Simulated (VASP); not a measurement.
# NdBi2S3 (P4/mmm) in VASP: further runs, part 2 of 2

VASP 6.6.1. Earlier steps stand in the parts before.

## Step 3: Relaxation of cell and atoms, PBE

This run uses another cell than the first one, of 25.16 Å³/atom.

Input file INCAR:

```
SYSTEM = NdBi2S3
PREC     = Accurate       ! precision mode
ENCUT    = 500            ! plane-wave cutoff, eV
EDIFF    = 1E-7           ! SCF threshold, eV
ISMEAR   = 0              ! smearing method
SIGMA    = 0.2            ! smearing width, eV
LREAL    = .FALSE.        ! projectors in reciprocal space
LASPH    = .TRUE.         ! aspherical terms in the spheres
NELM     = 200            ! most SCF steps
ALGO     = Normal         ! electronic algorithm
ISIF     = 3              ! what is computed and relaxed
LWAVE    = .FALSE.        ! write WAVECAR
LCHARG   = .FALSE.        ! write CHGCAR
GGA      = PE             ! functional
IBRION   = 2              ! ionic algorithm
NSW      = 36             ! ionic steps
EDIFFG   = -0.08          ! ionic threshold
GGA_COMPAT= .FALSE.      
NELMIN   = 4            
LMAXMIX  = 6              ! l up to which the mixer works
```

Input file KPOINTS:

```
regular mesh
0
G
  4 4 2
  0 0 0
```

Input file POSCAR:

```
NdBi2S3
1.0
    3.6654481000      0.0000000000      0.0000000000
    0.0000000000      3.6654481000      0.0000000000
    0.0000000000      0.0000000000     11.2347178600
Nd Bi S
1 2 3
Direct
    0.0000000000      0.0000000000      0.0000000000
    0.0000000000      0.0000000000      0.3392778000
    0.0000000000      0.0000000000      0.6607222000
    0.5000000000      0.5000000000      0.1817286000
    0.5000000000      0.5000000000      0.5000000000
    0.5000000000      0.5000000000      0.8182714000
```

Potentials or basis: VASP PAW PBE potentials, release 64 (Nd_3, Bi_d, S), 4f in core.

Run with:

```sh
$ cat potpaw_PBE.64/Nd_3/POTCAR potpaw_PBE.64/Bi_d/POTCAR potpaw_PBE.64/S/POTCAR > POTCAR
$ mpirun -np 1 vasp_std > vasp.out
```

Wall time 12 min (1 thread of Intel Xeon 6975P-C (Granite Rapids), shared host); peak memory 0.28 GiB.

The run converged. Its results:

```
Free energy                           : -28.8148 eV
Relaxed volume                        : 23.44 Å³/atom
Relaxed cell                          : a = 3.625 Å, b = 3.625 Å, c = 10.704 Å, α = 90.00°, β = 90.00°, γ = 90.00°
Space group after relaxing (to 0.1 Å) : P4/mmm (No. 123)
Energy gained by relaxing             : 193.1 meV/atom
Ionic steps                           : 12
Pressure after relaxing               : 0.2 GPa
Largest force after relaxing          : 0.021 eV/Å
Band gap on the k mesh                : zero (an odd number of electrons rules out a gap without spin polarisation)
```

Forces in eV/Å, atoms in the order of the input:
```
Nd   0.000  0.000  0.000
Bi   0.000  0.000  0.003
Bi   0.000  0.000 -0.003
S    0.000  0.000  0.021
S    0.000  0.000  0.000
S    0.000  0.000 -0.021
```

Stress tensor (GPa, compression positive):
```
0.13 0.00 0.00
0.00 0.13 0.00
0.00 0.00 0.35
```

The path:
| step | energy change (eV) | largest force (eV/Å) | pressure (GPa) | volume (Å³) |
| --- | --- | --- | --- | --- |
| 1 | 0.0000 | 1.5819 | -5.96 | 150.94 |
| 2 | -0.5643 | 1.5640 | 3.23 | 131.36 |
| 3 | -0.5680 | 1.5756 | 2.44 | 132.54 |
| 4 | -0.8525 | 1.1313 | 1.98 | 133.48 |
| 5 | -0.9779 | 0.3630 | 2.60 | 135.66 |
| 6 | -1.0376 | 0.3024 | 2.02 | 134.84 |
| 7 | -1.1249 | 0.3042 | -1.53 | 142.23 |
| 8 | -1.1270 | 0.2657 | -1.09 | 141.17 |
| 9 | -1.1501 | 0.1165 | 0.40 | 139.28 |
| 10 | -1.1507 | 0.1378 | 0.19 | 139.53 |
| 11 | -1.1554 | 0.0887 | 0.18 | 139.95 |
| 12 | -1.1583 | 0.0214 | 0.20 | 140.65 |

Final structure:
```xyz
6
Lattice="3.6248 0.0000 0.0000 0.0000 3.6248 0.0000 0.0000 0.0000 10.7044" Properties=species:S:1:pos:R:3 pbc="T T T"
Nd    0.0000    0.0000    0.0000
Bi    0.0000    0.0000    3.7399
Bi    0.0000    0.0000    6.9644
S     1.8124    1.8124    1.5430
S     1.8124    1.8124    5.3522
S     1.8124    1.8124    9.1613
```

Levels at points of the mesh, in eV from the Fermi level:
```csv
k point,band 28,band 29,band 30,band 31,band 32,band 33
"(0.00, 0.00, 0.00)",-1.14,-1.06,-0.52,1.84,2.17,2.17
"(0.50, 0.00, 0.00)",-0.96,-0.74,0.19,1.57,1.75,2.10
"(0.50, 0.50, 0.00)",-2.11,-1.76,-1.76,-0.69,1.30,1.30
"(0.00, 0.00, 0.50)",-1.56,-0.52,0.34,1.59,2.20,2.20
"(0.50, 0.00, 0.50)",-0.95,-0.13,-0.10,1.47,1.65,1.72
"(0.50, 0.50, 0.50)",-1.78,-1.40,-1.40,-1.03,0.44,1.07
```

Caveat: the k points lie up to 0.43 Å⁻¹ apart in the final cell, too coarse for converged energies and pressures of a metal; spin-orbit coupling is left out, which moves the levels of the heavy elements; the 4f electrons are frozen in the core, so they carry no moment and show no levels; an odd number of electrons without spin polarisation forces a metal; a magnetic or distorted state may lie lower; the run has no spin polarisation.

## Step 4: Single point, PBE

This run uses another cell than the first one, of 23.66 Å³/atom.

Input file INCAR:

```
PREC     = Accurate       # precision mode
ENCUT    = 500            # plane-wave cutoff, eV
EDIFF    = 1E-6           # SCF threshold, eV
ISMEAR   = 0              # smearing method
SIGMA    = 0.1            # smearing width, eV
LREAL    = False          # projectors in reciprocal space
LASPH    = True           # aspherical terms in the spheres
NELM     = 200            # most SCF steps
ALGO     = Normal         # electronic algorithm
ISIF     = 2              # what is computed and relaxed
LWAVE    = False          # write WAVECAR
LCHARG   = False          # write CHGCAR
GGA      = PE             # functional
NBANDS   = 38             # bands
GGA_COMPAT= False        
LMAXMIX  = 6              # l up to which the mixer works
```

Input file KPOINTS:

```
Automatic mesh
0
Gamma
  8 8 4
```

Input file POSCAR:

```
NdBi2S3
1.0
    3.6382211640      0.0000000000      0.0000000000
    0.0000000000      3.6382211640      0.0000000000
    0.0000000000      0.0000000000     10.7262908660
Nd Bi S
1 2 3
Direct
    0.0000000000      0.0000000000      0.0000000000
    0.0000000000      0.0000000000      0.3513547180
    0.0000000000      0.0000000000      0.6486452820
    0.5000000000      0.5000000000      0.1446215163
    0.5000000000      0.5000000000      0.5000000000
    0.5000000000      0.5000000000      0.8553784837
```

Run with:

```sh
$ cat potpaw_PBE.64/Nd_3/POTCAR potpaw_PBE.64/Bi_d/POTCAR potpaw_PBE.64/S/POTCAR > POTCAR
$ mpirun -np 1 vasp_std > vasp.out
```

Run time: 3.9 min. Hardware: 1 thread of Intel Xeon 6975P-C (Granite Rapids), shared host; peak memory 0.37 GiB.

It converged, with:

```
Free energy            : -28.7485 eV
Pressure               : 0.0 GPa
Largest force          : 0.012 eV/Å
Band gap on the k mesh : zero (an odd number of electrons rules out a gap without spin polarisation)
```

Forces in eV/Å, atoms in the order of the input:
```
Nd   0.000  0.000  0.000
Bi   0.000  0.000  0.000
Bi   0.000  0.000  0.000
S    0.000  0.000 -0.012
S    0.000  0.000  0.000
S    0.000  0.000  0.012
```

Levels at points of the mesh, in eV from the Fermi level:
| k point | band 26 | band 27 | band 28 | band 29 | band 30 | band 31 | band 32 | band 33 | band 34 | band 35 |
| --- | --- | --- | --- | --- | --- | --- | --- | --- | --- | --- |
| (0.00, 0.00, 0.00) | -1.52 | -1.52 | -1.24 | -1.23 | -0.61 | 1.73 | 2.00 | 2.00 | 2.76 | 3.61 |
| (0.50, 0.00, 0.00) | -2.17 | -1.44 | -1.04 | -0.88 | 0.07 | 1.47 | 1.52 | 2.04 | 2.27 | 2.47 |
| (0.50, 0.50, 0.00) | -3.33 | -3.25 | -2.22 | -1.88 | -1.88 | -0.76 | 1.23 | 1.23 | 1.68 | 2.91 |
| (0.00, 0.00, 0.50) | -1.93 | -1.64 | -1.64 | -0.61 | 0.21 | 1.50 | 2.03 | 2.03 | 2.88 | 3.58 |
| (0.50, 0.00, 0.50) | -2.37 | -2.18 | -1.03 | -0.24 | -0.20 | 1.27 | 1.44 | 1.62 | 3.04 | 3.08 |
| (0.50, 0.50, 0.50) | -3.89 | -2.80 | -1.91 | -1.53 | -1.53 | -1.10 | 0.38 | 1.01 | 1.01 | 4.99 |

Caveat: spin-orbit coupling is left out, which moves the levels of the heavy elements; the 4f electrons are frozen in the core, so they carry no moment and show no levels; an odd number of electrons without spin polarisation forces a metal; a magnetic or distorted state may lie lower; the run has no spin polarisation. Spin polarisation is off, so any magnetic state and its effect on volume and gap are missing.

## Step 5: The runs side by side

```csv
task,cell,k mesh,smearing,gap on the mesh (eV),pressure (GPa),relaxed volume (Å³/atom),largest force (eV/Å)
relaxation of cell and atoms,"relaxed from a = 4.294, b = 4.294, c = 9.526 Å, 6 atoms, atomic positions A",4 × 4 × 2,gaussian 0.2 eV,none,0.0,43.62,0.07
relaxation of cell and atoms,"relaxed from a = 3.665, b = 3.665, c = 11.235 Å, 6 atoms, atomic positions B",4 × 4 × 2,gaussian 0.2 eV,none,0.2,23.44,0.02
single point,"a = 3.638, b = 3.638, c = 10.726 Å, 6 atoms, atomic positions C",8 × 8 × 4,gaussian 0.1 eV,none,0.0,-,0.01
```

Alike in all rows: level PBE; potentials or basis VASP PAW PBE potentials, release 64 (Nd_3, Bi_d, S), 4f in core; no spin polarisation; cutoff (eV) 500.

Caveats: some runs use coarse meshes; spin-orbit coupling is left out, which moves the levels of the heavy elements; the 4f electrons are frozen in the core, so they carry no moment and show no levels; an odd number of electrons without spin polarisation forces a metal; a magnetic or distorted state may lie lower; the run has no spin polarisation; the volume moved by over 15 % at a fixed basis, so the end points are rough (at least some runs); the relaxation stopped at a loose force limit of 0.08 eV/Å, so its end isn't a converged minimum (at least some runs).

Total energies depend on the potentials used, so only differences within one code and one set of settings carry meaning.
